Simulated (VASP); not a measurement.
Wanted: the native input for a VASP 6.6.1 run.

```yaml
Task: single point
Functional: PBEsol
Potentials_or_basis: VASP PAW PBE potentials, release 64 (Ba_sv, Zr_sv, Hf_pv, O)
Cutoff: 600 eV
k_mesh: 1 × 1 × 1, shifted
Occupations: fermi-dirac, width 0.05 eV
Spin: no spin polarisation
Dipole_correction: no
Further_INCAR_settings: LREAL = Auto; ALGO = Normal; EDIFF = 1e-06; NBANDS = 183; ISYM = 0
```

The structure of Ba8Hf3Zr5O24 lies in POSCAR:

```
Ba8Hf3Zr5O24
1.0
    8.3441870000      0.0000000000      0.0000000000
    0.0000000000      8.3441870000      0.0000000000
    0.0000000000      0.0000000000      8.3441870000
Ba Zr Hf O
8 5 3 24
Direct
    0.0018960000      0.9987490000      0.9959520000
    0.0016130000      0.0010090000      0.4981850000
    0.0026900000      0.4980050000      0.9982500000
    0.0007260000      0.5014070000      0.5022070000
    0.5032530000      0.9970270000      0.9971250000
    0.5082000000      0.0002580000      0.4992740000
    0.5027860000      0.5013150000      0.0028370000
    0.4988840000      0.5005830000      0.4965000000
    0.2614000000      0.2553820000      0.2482520000
    0.2569540000      0.2510160000      0.7522980000
    0.2443290000      0.7417820000      0.2499730000
    0.2553210000      0.7527910000      0.7476540000
    0.7535020000      0.2535340000      0.7489490000
    0.7423640000      0.2488430000      0.2517170000
    0.7485980000      0.7447190000      0.2580570000
    0.7524980000      0.7466660000      0.7524310000
    0.2469450000      0.2492960000      0.0064430000
    0.2549220000      0.2462530000      0.5029360000
    0.2519610000      0.7525140000      0.0023590000
    0.2527960000      0.7508650000      0.5015390000
    0.7580680000      0.2455350000      0.0001240000
    0.7494790000      0.2490950000      0.5018050000
    0.7572810000      0.7473370000      0.9973790000
    0.7488330000      0.7508240000      0.5044210000
    0.0008950000      0.2492570000      0.2556250000
    0.9978390000      0.2585910000      0.7453940000
    0.9910140000      0.7523870000      0.2492990000
    0.0045370000      0.7587810000      0.7507340000
    0.4941360000      0.2511610000      0.2480590000
    0.4981730000      0.2570900000      0.7469050000
    0.5038630000      0.7564870000      0.2476390000
    0.4995600000      0.7562610000      0.7463840000
    0.2473970000      0.9979690000      0.2510890000
    0.2544670000      0.0082880000      0.7456760000
    0.2538690000      0.4991510000      0.2497610000
    0.2502000000      0.4990510000      0.7542370000
    0.7498230000      0.9974350000      0.2487990000
    0.7501360000      0.0018720000      0.7506710000
    0.7436960000      0.4978860000      0.2564670000
    0.7445570000      0.4957920000      0.7578040000
```

One way to write it, as run:

INCAR

```
PREC     = Accurate       # precision mode
ENCUT    = 600            # plane-wave cutoff, eV
EDIFF    = 1E-6           # SCF threshold, eV
ISMEAR   = -1             # smearing method
SIGMA    = 0.05           # smearing width, eV
LREAL    = Auto         
LASPH    = T              # aspherical terms in the spheres
NELM     = 120            # most SCF steps
ALGO     = Normal         # electronic algorithm
ISIF     = 2              # what is computed and relaxed
LWAVE    = F              # write WAVECAR
LCHARG   = T              # write CHGCAR
GGA      = PS             # functional
LELF     = T              # ELF
LVHAR    = T            
ISYM     = 0            
NBANDS   = 183            # bands
GGA_COMPAT= F
```

KPOINTS

```
Automatic mesh
0
Gamma
  1 1 1
  0.25 0.25 0.25
```

Potentials or basis: VASP PAW PBE potentials, release 64 (Ba_sv, Zr_sv, Hf_pv, O).

The run is started by

```bash
$ cat potpaw_PBE.64/Ba_sv/POTCAR potpaw_PBE.64/Zr_sv/POTCAR potpaw_PBE.64/Hf_pv/POTCAR potpaw_PBE.64/O/POTCAR > POTCAR
$ mpirun -np 1 vasp_std > vasp.out
```

Results of the run:

The pressure is 1.0 GPa, the largest force is 4.017 eV/Å and the band gap on the k mesh is 3.86 eV.

Caveat: the PAW data sets were made with another functional, which shifts forces and pressure a little; spin-orbit coupling is left out, which moves the levels of the heavy elements; a shifted mesh leaves out Γ, where band edges can lie.

It took 26 min on 1 thread of Oxide Virtual Turin-like Processor (shared host), peak memory 0.88 GiB.
